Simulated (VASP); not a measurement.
Write the native input for VASP 6.6.1 that does the following.

* Task: single point
* Functional: PBE
* Potentials or basis: VASP PAW PBE potentials, release 64 (Sc_sv, Ga_d, S)
* Cutoff: 520 eV
* k mesh: 12 × 12 × 4
* Occupations: gaussian, width 0.1 eV
* Spin: no spin polarisation
* Dipole correction: no
* Further INCAR settings: ALGO = Normal; EDIFF = 1e-07; NBANDS = 49

The structure of Sc2Ga4S lies in POSCAR:

```
Sc2Ga4S
1.0
    4.1176275874      0.0000000000      0.0000000000
   -2.0588137937      3.5659700940      0.0000000000
    0.0000000000      0.0000000000      9.4462711857
Sc Ga S
2 4 1
Direct
    0.3333333333      0.6666666667      0.1395559715
    0.6666666667      0.3333333333      0.8604440285
    0.0000000000      0.0000000000      0.6340467225
    0.3333333333      0.6666666667      0.6973123491
    0.0000000000      0.0000000000      0.3659532775
    0.6666666667      0.3333333333      0.3026876509
    0.0000000000      0.0000000000      0.0000000000
```

One way to write it, as run:

INCAR

```
ALGO     = Normal         # electronic algorithm
EDIFF    = 1E-7           # SCF threshold, eV
ENCUT    = 520            # plane-wave cutoff, eV
GGA      = PE             # functional
ISIF     = 2              # what is computed and relaxed
ISMEAR   = 0              # smearing method
LASPH    = True           # aspherical terms in the spheres
LCHARG   = False          # write CHGCAR
LREAL    = False          # projectors in reciprocal space
LWAVE    = False          # write WAVECAR
NBANDS   = 49             # bands
NELM     = 60             # most SCF steps
PREC     = Accurate       # precision mode
SIGMA    = 0.1            # smearing width, eV
```

KPOINTS

```
k-points
0
Gamma
  12 12 4
```

Potentials or basis: VASP PAW PBE potentials, release 64 (Sc_sv, Ga_d, S).

Run with:

```bash
$ cat potpaw_PBE.64/Sc_sv/POTCAR potpaw_PBE.64/Ga_d/POTCAR potpaw_PBE.64/S/POTCAR > POTCAR
$ mpirun -np 1 vasp_std > vasp.out
```

It gave:

* Pressure: 0.2 GPa
* Largest force: 0.005 eV/Å
* Band gap on the k mesh: zero (bands 40 and 41 overlap by 1.26 eV)

Wall time 7.5 min on 1 thread of Intel(R) Xeon(R) Platinum 8488C (Sapphire Rapids) (shared host), peak memory 0.52 GiB.
